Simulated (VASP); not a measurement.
# LiAs5 (P6_3/mcm) in VASP: notebook, part 2 of 2

VASP 6.6.1. The steps go on from the part before.

## Step 3: Single point, PBE

This run uses another cell than the first one, of 19.81 Å³/atom.

INCAR reads:

```
SYSTEM = LiAs5
PREC     = Accurate       ! precision mode
ENCUT    = 520            ! plane-wave cutoff, eV
EDIFF    = 1E-7           ! SCF threshold, eV
ISMEAR   = 0              ! smearing method
SIGMA    = 0.1            ! smearing width, eV
LREAL    = .False.        ! projectors in reciprocal space
LASPH    = .True.         ! aspherical terms in the spheres
NELM     = 60             ! most SCF steps
ALGO     = Fast           ! electronic algorithm
ISIF     = 2              ! what is computed and relaxed
LWAVE    = .False.        ! write WAVECAR
LCHARG   = .False.        ! write CHGCAR
GGA      = PE             ! functional
NBANDS   = 40             ! bands
```

KPOINTS reads:

```
Automatic mesh
0
Gamma
  6 6 4
  0 0 0
```

POSCAR reads:

```
LiAs5
1.0
    6.4635751813      0.0000000035      0.0000000000
   -3.2317875937      5.5976203045      0.0000000000
    0.0000000000      0.0000000000      6.5691069320
Li As
2 10
Direct
    0.0000000000      0.0000000000      0.0000000000
    0.0000000000      0.0000000000      0.5000000000
    0.3380045960      0.0000000000      0.2500000000
    0.0000000000      0.3380045960      0.2500000000
    0.6619954040      0.6619954040      0.2500000000
    0.6619954040      0.0000000000      0.7500000000
    0.0000000000      0.6619954040      0.7500000000
    0.3380045960      0.3380045960      0.7500000000
    0.3333333333      0.6666666667      0.0000000000
    0.6666666667      0.3333333333      0.5000000000
    0.6666666667      0.3333333333      0.0000000000
    0.3333333333      0.6666666667      0.5000000000
```

Potentials or basis: VASP PAW PBE potentials, release 64 (Li_sv, As).

Command:

```console
cat potpaw_PBE.64/Li_sv/POTCAR potpaw_PBE.64/As/POTCAR > POTCAR
mpirun -np 1 vasp_std > vasp.out
```

Run time: 4.5 min. Hardware: 1 thread of Oxide Virtual Turin-like, shared host; peak memory 0.38 GiB.

The run converged. Its results:

```
Free energy            : -50.0964 eV
Largest force          : 0.015 eV/Å
Band gap on the k mesh : zero (bands 28 and 29 overlap by 1.02 eV)
```

Forces in eV/Å, atoms in the order of the input:
```
Li   0.000  0.000  0.000
Li   0.000  0.000  0.000
As  -0.015  0.000  0.000
As   0.008 -0.013  0.000
As   0.008  0.013  0.000
As   0.015  0.000  0.000
As  -0.008  0.013  0.000
As  -0.008 -0.013  0.000
As   0.000  0.000  0.000
As   0.000  0.000  0.000
As   0.000  0.000  0.000
As   0.000  0.000  0.000
```

Levels at points of the mesh, in eV from the Fermi level:
```tsv
k point	band 25	band 26	band 27	band 28	band 29	band 30	band 31	band 32
(0.00, 0.00, 0.00)	-0.56	-0.42	-0.42	0.36	0.36	1.32	2.14	2.27
(0.50, 0.00, 0.00)	-0.92	-0.74	-0.37	-0.02	0.06	0.31	0.84	1.43
(0.00, 0.00, 0.50)	-0.51	-0.51	-0.51	-0.51	0.70	0.70	1.00	1.00
(0.50, 0.00, 0.50)	-1.60	-1.60	-0.39	-0.39	0.73	0.73	1.82	1.82
```

Caveat: the cutoff is under 1.25 times the usual one of these potentials, so pressure, stress and relaxed cells hold a basis-set (Pulay) error.

## Step 4: Single point, PBE

This run uses another cell than the first one, of 19.85 Å³/atom.

INCAR reads:

```
  PREC = Accurate
  ENCUT = 520
  EDIFF = 1E-6
  ISMEAR = 0
  SIGMA = 0.1
  LREAL = F
  LASPH = T
  NELM = 60
  ALGO = Fast
  ISIF = 2
  LWAVE = F
  LCHARG = F
  GGA = PE
  NBANDS = 40
```

KPOINTS reads:

```
regular mesh
0
Gamma
  6 6 6
```

POSCAR reads:

```
LiAs5
1.0
    6.4551460438      0.0000000000      0.0000000000
   -3.2275730219      5.5903204590      0.0000000000
    0.0000000000      0.0000000000      6.6015050300
Li As
2 10
Direct
    0.0000000000      0.0000000000      0.0000000000
    0.0000000000      0.0000000000      0.5000000000
    0.3396305507      0.0000000000      0.2500000000
    0.0000000000      0.3396305507      0.2500000000
    0.6603694493      0.6603694493      0.2500000000
    0.6603694493      0.0000000000      0.7500000000
    0.0000000000      0.6603694493      0.7500000000
    0.3396305507      0.3396305507      0.7500000000
    0.3333333333      0.6666666667      0.0000000000
    0.6666666667      0.3333333333      0.5000000000
    0.6666666667      0.3333333333      0.0000000000
    0.3333333333      0.6666666667      0.5000000000
```

Command:

```console
cat potpaw_PBE.64/Li_sv/POTCAR potpaw_PBE.64/As/POTCAR > POTCAR
mpirun -np 1 vasp_std > vasp.out
```

Wall time 4.6 min (1 thread of Oxide Virtual Turin-like, shared host); peak memory 0.39 GiB.

Results (log left out):

* Free energy: -50.0662 eV
* Largest force: 0.010 eV/Å
* Band gap on the k mesh: zero (bands 28 and 29 overlap by 0.99 eV)

Forces on the atoms (eV/Å):
```
Li   0.000  0.000  0.000
Li   0.000  0.000  0.000
As  -0.010  0.000  0.000
As   0.005 -0.009  0.000
As   0.005  0.009  0.000
As   0.010  0.000  0.000
As  -0.005  0.009  0.000
As  -0.005 -0.009  0.000
As   0.000  0.000  0.000
As   0.000  0.000  0.000
As   0.000  0.000  0.000
As   0.000  0.000  0.000
```

Levels at points of the mesh, in eV from the Fermi level:
```
           k point  band 25  band 26  band 27  band 28  band 29  band 30  band 31  band 32
(0.00, 0.00, 0.00)    -0.48    -0.35    -0.35     0.42     0.42     1.28     2.24     2.27
(0.50, 0.00, 0.00)    -0.85    -0.70    -0.34    -0.02     0.10     0.35     0.83     1.47
(0.00, 0.00, 0.50)    -0.46    -0.46    -0.46    -0.46     0.75     0.75     1.03     1.03
(0.50, 0.00, 0.50)    -1.53    -1.53    -0.35    -0.35     0.76     0.76     1.87     1.87
```

Caveat: the cutoff is under 1.25 times the usual one of these potentials, so pressure, stress and relaxed cells hold a basis-set (Pulay) error.

## Step 5: Relaxation of cell and atoms, PBE

INCAR reads:

```
SYSTEM = LiAs5
PREC     = Accurate       ! precision mode
ENCUT    = 600            ! plane-wave cutoff, eV
EDIFF    = 1E-6           ! SCF threshold, eV
ISMEAR   = 0              ! smearing method
SIGMA    = 0.1            ! smearing width, eV
LREAL    = .FALSE.        ! projectors in reciprocal space
LASPH    = .TRUE.         ! aspherical terms in the spheres
NELM     = 80             ! most SCF steps
ALGO     = Fast           ! electronic algorithm
ISIF     = 3              ! what is computed and relaxed
LWAVE    = .FALSE.        ! write WAVECAR
LCHARG   = .FALSE.        ! write CHGCAR
GGA      = PE             ! functional
IBRION   = 2              ! ionic algorithm
NSW      = 90             ! ionic steps
EDIFFG   = -0.04          ! ionic threshold
```

KPOINTS reads:

```
regular mesh
0
G
  6 6 4
  0 0 0
```

POSCAR reads:

```
LiAs5
1.0
    5.3522004500      0.0000000000      0.0000000000
   -2.6761002300      4.6351415600      0.0000000000
    0.0000000000      0.0000000000      6.3160106500
Li As
2 10
Direct
    0.0000000000      0.0000000000      0.0000000000
    0.0000000000      0.0000000000      0.5000000000
    0.2746158900      0.0000000000      0.2500000000
    0.0000000000      0.2746158900      0.2500000000
    0.7253841100      0.7253841100      0.2500000000
    0.7253841100      0.0000000000      0.7500000000
    0.0000000000      0.7253841100      0.7500000000
    0.2746158900      0.2746158900      0.7500000000
    0.3333333300      0.6666666700      0.0000000000
    0.6666666700      0.3333333300      0.5000000000
    0.6666666700      0.3333333300      0.0000000000
    0.3333333300      0.6666666700      0.5000000000
```

Command:

```console
cat potpaw_PBE.64/Li_sv/POTCAR potpaw_PBE.64/As/POTCAR > POTCAR
mpirun -np 1 vasp_std > vasp.out
```

Wall time 57 min (1 thread of Oxide Virtual Turin-like, shared host); peak memory 0.38 GiB.

It converged, with:

```
Free energy                           : -50.0527 eV
Relaxed volume                        : 19.76 Å³/atom
Relaxed cell                          : a = 6.454 Å, b = 6.454 Å, c = 6.573 Å, α = 90.00°, β = 90.00°, γ = 120.00°
Space group after relaxing (to 0.1 Å) : P6_3/mcm (No. 193)
Energy gained by relaxing             : 972.7 meV/atom
Ionic steps                           : 14
Pressure after relaxing               : 0.0 GPa
Largest force after relaxing          : 0.025 eV/Å
Band gap on the k mesh                : zero (bands 28 and 29 overlap by 1.05 eV)
```

Forces in eV/Å, atoms in the order of the input:
```
Li   0.000  0.000  0.000
Li   0.000  0.000  0.000
As   0.025  0.000  0.000
As  -0.013  0.022  0.000
As  -0.013 -0.022  0.000
As  -0.025  0.000  0.000
As   0.013 -0.022  0.000
As   0.013  0.022  0.000
As   0.000  0.000  0.000
As   0.000  0.000  0.000
As   0.000  0.000  0.000
As   0.000  0.000  0.000
```

Stress tensor (GPa, compression positive):
```
-0.08  0.00  0.00
 0.00 -0.08  0.00
 0.00  0.00  0.02
```

The path:
```csv
step,energy change (eV),largest force (eV/Å),pressure (GPa),volume (Å³)
1,0.0000,2.6425,58.85,156.69
2,-8.3185,0.7290,-9.95,292.55
3,-10.4755,0.8881,-0.44,231.37
4,-10.4768,0.8793,-0.91,233.06
5,-10.7655,0.7701,-0.46,231.49
6,-11.3846,0.3720,1.80,226.41
7,-10.1164,1.1010,12.26,214.52
8,-11.4920,0.1772,3.00,224.47
9,-11.5023,0.0460,3.83,223.28
10,-11.6499,0.0230,1.41,232.28
11,-11.6596,0.0415,0.63,235.61
12,-11.6597,0.0399,0.68,235.36
13,-11.6709,0.0020,0.21,236.50
14,-11.6723,0.0251,-0.04,237.13
```

Final structure:
```
Li As
1.0
     6.45448    0.00000    0.00000
    -3.22724    5.58975    0.00000
     0.00000    0.00000    6.57260
Li As
2 10
Direct
  0.00000 0.00000 0.00000
  0.00000 0.00000 0.50000
  0.33643 0.00000 0.25000
  0.00000 0.33643 0.25000
  0.66357 0.66357 0.25000
  0.66357 0.00000 0.75000
  0.00000 0.66357 0.75000
  0.33643 0.33643 0.75000
  0.33333 0.66667 0.00000
  0.66667 0.33333 0.50000
  0.66667 0.33333 0.00000
  0.33333 0.66667 0.50000
```

Levels at points of the mesh, in eV from the Fermi level:
| k point | band 24 | band 25 | band 26 | band 27 | band 28 | band 29 | band 30 | band 31 | band 32 | band 33 |
| --- | --- | --- | --- | --- | --- | --- | --- | --- | --- | --- |
| (0.00, 0.00, 0.00) | -0.86 | -0.59 | -0.41 | -0.41 | 0.37 | 0.37 | 1.32 | 2.13 | 2.27 | 2.33 |
| (0.50, 0.00, 0.00) | -0.98 | -0.93 | -0.74 | -0.36 | -0.01 | 0.05 | 0.29 | 0.85 | 1.43 | 1.69 |
| (0.00, 0.00, 0.50) | -0.88 | -0.52 | -0.52 | -0.52 | -0.52 | 0.68 | 0.68 | 1.01 | 1.01 | 1.01 |
| (0.50, 0.00, 0.50) | -1.80 | -1.62 | -1.62 | -0.39 | -0.39 | 0.73 | 0.73 | 1.82 | 1.82 | 2.11 |

Caveat: the cutoff is under 1.25 times the usual one of these potentials, so pressure, stress and relaxed cells hold a basis-set (Pulay) error; the volume moved by over 15 % at a fixed basis, so the end points are rough.

## Step 6: The runs side by side

| task | cell | k mesh | cutoff (eV) | gap on the mesh (eV) | largest force (eV/Å) |
| --- | --- | --- | --- | --- | --- |
| single point | a = 5.352, b = 5.352, c = 6.316 Å, angles 90.0, 90.0, 120.0°, 12 atoms, atomic positions A | 6 × 6 × 4 | 520 | none | 2.64 |
| single point | a = 6.464, b = 6.464, c = 6.569 Å, angles 90.0, 90.0, 120.0°, 12 atoms, atomic positions B | 6 × 6 × 4 | 520 | none | 0.02 |
| single point | a = 6.455, b = 6.455, c = 6.602 Å, angles 90.0, 90.0, 120.0°, 12 atoms, atomic positions C | 6 × 6 × 6 | 520 | none | 0.01 |
| relaxation of cell and atoms | relaxed from a = 5.352, b = 5.352, c = 6.316 Å, angles 90.0, 90.0, 120.0°, 12 atoms, atomic positions A | 6 × 6 × 4 | 600 | none | 0.03 |

Alike in all rows: level PBE; potentials or basis VASP PAW PBE potentials, release 64 (Li_sv, As); no spin polarisation; smearing gaussian 0.1 eV.

Caveats: the cutoff is under 1.25 times the usual one of these potentials, so pressure, stress and relaxed cells hold a basis-set (Pulay) error; forces of over 1 eV/Å act on the atoms, so gaps and moduli don't describe the material at rest (at least some runs); the volume moved by over 15 % at a fixed basis, so the end points are rough (at least some runs).

Total energies depend on the potentials used, so only differences within one code and one set of settings carry meaning.
